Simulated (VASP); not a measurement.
# La2Zr3O (R-3m) in VASP: relaxation of cell and atoms with PBE

Aim: the relaxation of cell and atoms of La2Zr3O with PBE.

All numbers are computed with VASP 6.6.1; they aren't measurements. Logs are shortened: lines on timing, memory, paths and dates and some standing lists are left out, and cuts for length are marked.

## Step 1: The cell of the first run

The structure is trigonal, space group R-3m (No. 166). Conventional cell: a = 6.464 Å, b = 6.464 Å, c = 11.153 Å, α = 90.00°, β = 90.00°, γ = 120.00°. Within 3.9 Å of La (site symmetry 3m) lie 4 La at 2.82 to 3.84 Å and 9 Zr at 2.97 to 3.53 Å and 3 O at 3.76 Å. Within 3.6 Å of Zr (site symmetry 2/m) lie 2 O at 2.63 Å and 6 La at 2.97 to 3.53 Å and 4 Zr at 3.23 Å. O (site symmetry -3m) has 6 Zr at 2.63 Å within 3.5 Å.

The cell was generated, and may not be a known phase.

## Step 2: Relaxation of cell and atoms, PBE

INCAR reads:

```
  ALGO = Normal
  EDIFF = 1E-7
  EDIFFG = -0.01
  ENCUT = 600
  GGA = PE
  IBRION = 2
  ISIF = 3
  ISMEAR = 0
  LASPH = True
  LCHARG = False
  LREAL = False
  LWAVE = False
  NELM = 80
  NSW = 100
  PREC = Accurate
  SIGMA = 0.1
```

KPOINTS reads:

```
k-points
0
Gamma
  6 6 6
```

POSCAR reads:

```
La2Zr3O
1.0
    3.2322319469      1.8661299846      3.7176843125
   -3.2322319469      1.8661299846      3.7176843125
    0.0000000000     -3.7322599693      3.7176843125
La Zr O
2 3 1
Direct
    0.6266368559      0.6266368559      0.6266368559
    0.3733631441      0.3733631441      0.3733631441
    0.0000000000      0.5000000000      0.0000000000
    0.5000000000      0.0000000000      0.0000000000
    0.0000000000      0.0000000000      0.5000000000
    0.0000000000      0.0000000000      0.0000000000
```

Potentials or basis: VASP PAW PBE potentials, release 64 (La, Zr_sv, O).

The run is started by

```
$ cat potpaw_PBE.64/La/POTCAR potpaw_PBE.64/Zr_sv/POTCAR potpaw_PBE.64/O/POTCAR > POTCAR
$ mpirun -np 1 vasp_std > vasp.out
```

OUTCAR:

```text
EDIFF = 1E-7
   EDIFFG = -0.01
   ENCUT = 600
   GGA = PE
   IBRION = 2
   ISIF = 3
   ISMEAR = 0
   LASPH = True
   LREAL = False
   NELM = 80
   NSW = 100
   PREC = Accurate

 ion  position               nearest neighbor table
   1  0.627  0.627  0.627-   2 2.82   5 2.97   4 2.97   3 2.97   4 3.53   3 3.53   5 3.53   5 3.53
                             3 3.53   4 3.53
   2  0.373  0.373  0.373-   1 2.82   5 2.97   4 2.97   3 2.97   3 3.53   4 3.53   5 3.53   5 3.53
                             3 3.53   4 3.53
   3  0.000  0.500  0.000-   6 2.63   6 2.63   1 2.97   2 2.97   4 3.23   4 3.23   5 3.23   5 3.23
                             2 3.53   1 3.53   1 3.53   2 3.53
   4  0.500  0.000  0.000-   6 2.63   6 2.63   1 2.97   2 2.97   3 3.23   3 3.23   5 3.23   5 3.23
                             1 3.53   2 3.53   1 3.53   2 3.53
   5  0.000  0.000  0.500-   6 2.63   6 2.63   1 2.97   2 2.97   4 3.23   3 3.23   3 3.23   4 3.23
                             2 3.53   1 3.53   2 3.53   1 3.53
   6  0.000  0.000  0.000-   3 2.63   4 2.63   3 2.63   4 2.63   5 2.63   5 2.63

  LATTYP: Found a trigonal (rhomboedric) cell.
 ALAT       =     5.2679162033
 COS(alpha) =     0.2470652933

  Lattice vectors:

 A1 = (   3.2322319469,   1.8661299846,   3.7176843125)
 A2 = (  -3.2322319469,   1.8661299846,   3.7176843125)
 A3 = (   0.0000000000,  -3.7322599693,   3.7176843125)

Analysis of symmetry for initial positions (statically):
=====================================================================
 Subroutine PRICEL returns:
 Original cell was already a primitive cell.

 Routine SETGRP: Setting up the symmetry group for a
 trigonal (rhombohedral) supercell.

 Subroutine GETGRP returns: Found 12 space group operations
 (whereof 12 operations were pure point group operations)
 out of a pool of 12 trial point group operations.

The static configuration has the point symmetry D_3d.

Analysis of symmetry for dynamics (positions and initial velocities):
=====================================================================
 Subroutine PRICEL returns:
 Original cell was already a primitive cell.

 Routine SETGRP: Setting up the symmetry group for a
 trigonal (rhombohedral) supercell.

 Subroutine GETGRP returns: Found 12 space group operations
 (whereof 12 operations were pure point group operations)
 out of a pool of 12 trial point group operations.

The dynamic configuration has the point symmetry D_3d.

 Subroutine INISYM returns: Found 12 space group operations
 (whereof 12 operations are pure point group operations),
 and found     1 'primitive' translations

----------------------------------------------------------------------------------------

                                     Primitive cell

  volume of cell :     134.5452

  direct lattice vectors                    reciprocal lattice vectors
     3.232231947  1.866129985  3.717684312     0.154691869  0.089311392  0.089661549
    -3.232231947  1.866129985  3.717684312    -0.154691869  0.089311392  0.089661549
     0.000000000 -3.732259969  3.717684312     0.000000000 -0.178622784  0.089661549

  length of vectors
     5.267916203  5.267916203  5.267916203     0.199863184  0.199863184  0.199863184

  position of ions in fractional coordinates (direct lattice)
     0.626636856  0.626636856  0.626636856
     0.373363144  0.373363144  0.373363144
     0.000000000  0.500000000  0.000000000
     0.500000000  0.000000000  0.000000000
     0.000000000  0.000000000  0.500000000
     0.000000000  0.000000000  0.000000000

  ion indices of the primitive-cell ions
   primitive index   ion index
                 1           1
                 2           2
                 3           3
                 4           4
                 5           5
                 6           6

----------------------------------------------------------------------------------------

 KPOINTS: k-points

Automatic generation of k-mesh.
 Grid dimensions read from file:
 generate k-points for:    6    6    6

 Generating k-lattice:

  Cartesian coordinates                     Fractional coordinates (reciprocal lattice)
     0.025781978  0.014885232  0.014943591     0.166666667  0.000000000  0.000000000
    -0.025781978  0.014885232  0.014943591     0.000000000  0.166666667  0.000000000
     0.000000000 -0.029770464  0.014943591     0.000000000  0.000000000  0.166666667

  Length of vectors
     0.033310531  0.033310531  0.033310531

  Shift w.r.t. Gamma in fractional coordinates (k-lattice)
     0.000000000  0.000000000  0.000000000

 Subroutine IBZKPT returns following result:
 ===========================================

 Found     32 irreducible k-points:

 Following reciprocal coordinates:
            Coordinates               Weight
  0.000000  0.000000  0.000000      1.000000
  0.166667  0.000000  0.000000      6.000000
  0.333333  0.000000 -0.000000      6.000000
  0.500000  0.000000  0.000000      3.000000
  0.166667  0.166667  0.000000      6.000000
  0.333333  0.166667  0.000000     12.000000
[... 16 lines left out ...]
  0.500000  0.500000  0.166667      6.000000
 -0.333333  0.500000  0.166667     12.000000
 [... further k-points ...]
   k-points           NKPTS =     32   k-points in BZ     NKDIM =     32   number of bands    NBANDS=     38
   number of dos      NEDOS =    301   number of ions     NIONS =      6
   total plane-waves  NPLWV =  74088
   dimension x,y,z NGX =    42 NGY =   42 NGZ =   42
   dimension x,y,z NGXF=    84 NGYF=   84 NGZF=   84
   ions per type =               2   3   1
   NGX,Y,Z   is equivalent  to a cutoff of  13.25, 13.25, 13.25 a.u.
   NGXF,Y,Z  is equivalent  to a cutoff of  26.51, 26.51, 26.51 a.u.
 SYSTEM =  unknown system
   PREC   = accura    normal or accurate (medium, high low for compatibility)
   ISTART =      0    job   : 0-new  1-cont  2-samecut
   ICHARG =      2    charge: 1-file 2-atom 10-const
   ISPIN  =      1    spin polarized calculation?
   LNONCOLLINEAR =      F non collinear calculations
   LSORBIT =      F    spin-orbit coupling
   LASPH  =      T    aspherical Exc in radial PAW
   ENCUT  =  600.0 eV  44.10 Ry    6.64 a.u.  10.52 10.52 10.52*2*pi/ulx,y,z
   NELM   =     80;   NELMIN=  2; NELMDL= -5     # of ELM steps
   EDIFF  = 0.1E-06   stopping-criterion for ELM
   LREAL  =      F    real-space projection
   EDIFFG = -.1E-01   stopping-criterion for IOM
   NSW    =    100    number of steps for IOM
   IBRION =      2    ionic relax: 0-MD 1-quasi-New 2-CG
   NFREE  =      1    steps in history (QN), initial steepest desc. (CG)
   ISIF   =      3    stress and relaxation
   ISYM   =      2    0-nonsym 1-usesym 2-fastsym
   POTIM  = 0.5000    time-step for ionic-motion
   TEBEG  =    0.0;   TEEND  =   0.0 temperature during run
   PSTRESS=    0.0 pullay stress
   NELECT =      64.0000    total number of electrons
   NUPDOWN=      -1.0000    fix difference up-down
   EMIN   =  10.00;   EMAX   =-10.00  energy-range for DOS
   EFERMI =   0.00;   METHOD = LEGACY
   ISMEAR =     0;   SIGMA  =   0.10  broadening in eV -4-tet -1-fermi 0-gaus
   EFERMI_NEDOS =   21; number of points for ismear=-14 and -15
   IALGO  =     38    algorithm
   IMIX   =      4    mixing-type and parameters
     AMIX     =   0.40;   BMIX     =  1.00
     AMIX_MAG =   1.60;   BMIX_MAG =  1.00
  volume/ion in A,a.u.               =      22.42       151.33
  Fermi-wavevector in a.u.,A,eV,Ry     =   1.277945  2.414966 22.220259  1.633143
  Thomas-Fermi vector in A             =   2.410516
   LORBIT       =      0    0 simple, 1 ext, 2 COOP (PROOUT), +10 PAW based schemes
   GGA     = PE    functional components
   LHFCALC =     F    Hartree Fock is set to
   AEXX    =    0.0000 exact exchange contribution
   IVDW    =     0    specifies the selected vdW correction
   LEPSILON=     F    determine dielectric tensor
   LRPA    =     F    only Hartree local field effects (RPA)
 conjugate gradient relaxation of ions
 non-spin polarized calculation
 Gauss-broadening in eV      SIGMA  =   0.10
  energy-cutoff  :      600.00
  volume of cell :      134.55
 maximum number of plane-waves:      4506
   NGX = 21   NGY = 21   NGZ = 21

--------------------------------------- Ionic step        1  -------------------------------------------

 number of electron      64.0000007 magnetization

 Free energy of the ion-electron system (eV)
  ---------------------------------------------------
  ext. energy  EPLUGINS =         0.00000000
  ---------------------------------------------------
  free energy    TOTEN  =       -40.79520989 eV

  energy without entropy =      -40.75593050  energy(sigma->0) =      -40.77557019

------------------------ aborting loop because EDIFF is reached ----------------------------------------

  FORCE on cell =-STRESS in cart. coord.  units (eV):
  Direction    XX          YY          ZZ          XY          YZ          ZX
  --------------------------------------------------------------------------------------
  -------------------------------------------------------------------------------------
  Total        0.1937078      0.1937078      0.0047001      0.0000000     -0.0000000      0.0000000
  in kB        2.3066913      2.3066913      0.0559688      0.0000000     -0.0000000      0.0000000
  external PRESSURE =       1.5564505 kB  Pullay stress =       0.0000000 kB
[... 65 lines left out ...]
  energy  without entropy=      -40.7563720769  energy(sigma->0) =      -40.77593205

--------------------------------------- Ionic step        3  -------------------------------------------

 number of electron      64.0000006 magnetization

 Free energy of the ion-electron system (eV)
  ---------------------------------------------------
  ext. energy  EPLUGINS =         0.00000000
  ---------------------------------------------------
  free energy    TOTEN  =       -40.79549628 eV

  energy without entropy =      -40.75635898  energy(sigma->0) =      -40.77592763

 E-fermi :   9.3483     XC(G=0): -10.8749

 val. band max:        9.3224962501   @ k =   0.5000   0.3333   0.3333
 cond. band min:       9.3507225256   @ k =   0.1667   0.1667   0.0000
 fundamental gap:      0.0282262755
 Fermi energy:         9.3483083716

 k-point     1 :       0.0000    0.0000    0.0000
  band No.  band energies     occupation
      1     -39.7179      2.00000
      2     -39.6517      2.00000
      3     -39.6517      2.00000
      4     -22.7671      2.00000
      5     -22.1958      2.00000
      6     -18.0750      2.00000
[... 973 lines left out ...]
     37      10.2945      0.00000
     38      10.4108      0.00000

 [... further k-points ...]

------------------------ aborting loop because EDIFF is reached ----------------------------------------

  FORCE on cell =-STRESS in cart. coord.  units (eV):
  Direction    XX          YY          ZZ          XY          YZ          ZX
  --------------------------------------------------------------------------------------
  -------------------------------------------------------------------------------------
  Total       -0.0009905     -0.0009905     -0.0576116      0.0000000      0.0000000      0.0000000
  in kB       -0.0117624     -0.0117624     -0.6841305      0.0000000      0.0000000      0.0000000
  external PRESSURE =      -0.2358851 kB  Pullay stress =       0.0000000 kB
[... 21 lines left out ...]
  FREE ENERGIE OF THE ION-ELECTRON SYSTEM (eV)
  ---------------------------------------------------
  free  energy   TOTEN  =       -40.7954962838 eV

  energy  without entropy=      -40.7563589820  energy(sigma->0) =      -40.77592763

 reached required accuracy - stopping structural energy minimisation
```

Wall time 22 min (1 thread of Intel Xeon 8259CL, shared host); peak memory 0.42 GiB.

Results:

```yaml
Free_energy: -40.7955 eV
Relaxed_volume: 22.49 Å³/atom
Relaxed_cell: a = 5.272 Å, b = 5.272 Å, c = 5.272 Å, α = 75.76°, β = 75.76°, γ = 75.76°
Space_group_after_relaxing_to_0.1_Å: R-3m (No. 166)
Energy_gained_by_relaxing: 0.0 meV/atom
Ionic_steps: 3
Pressure_after_relaxing: 0.0 GPa
Band_gap_on_the_k_mesh: zero (bands 32 and 33 overlap by 0.62 eV)
```

Step by step:
```
step  energy change (eV)  largest force (eV/Å)  pressure (GPa)  volume (Å³)
   1              0.0000                0.0197            0.16       134.55
   2             -0.0003                0.0005           -0.05       134.97
   3             -0.0003                0.0020           -0.02       134.92
```

Final structure:
```xyz
6
Lattice="3.2367 1.8687 3.7178 -3.2367 1.8687 3.7178 0.0000 -3.7374 3.7178" Properties=species:S:1:pos:R:3 pbc="T T T"
La    0.0000    0.0000    6.9883
La    0.0000    0.0000    4.1651
Zr   -1.6183    0.9344    1.8589
Zr    1.6183    0.9344    1.8589
Zr    0.0000   -1.8687    1.8589
O     0.0000    0.0000    0.0000
```

Caveat: spin-orbit coupling is left out, which moves the levels of the heavy elements.

The gap in the log of VASP goes by the Fermi energy; the results here count the filled bands.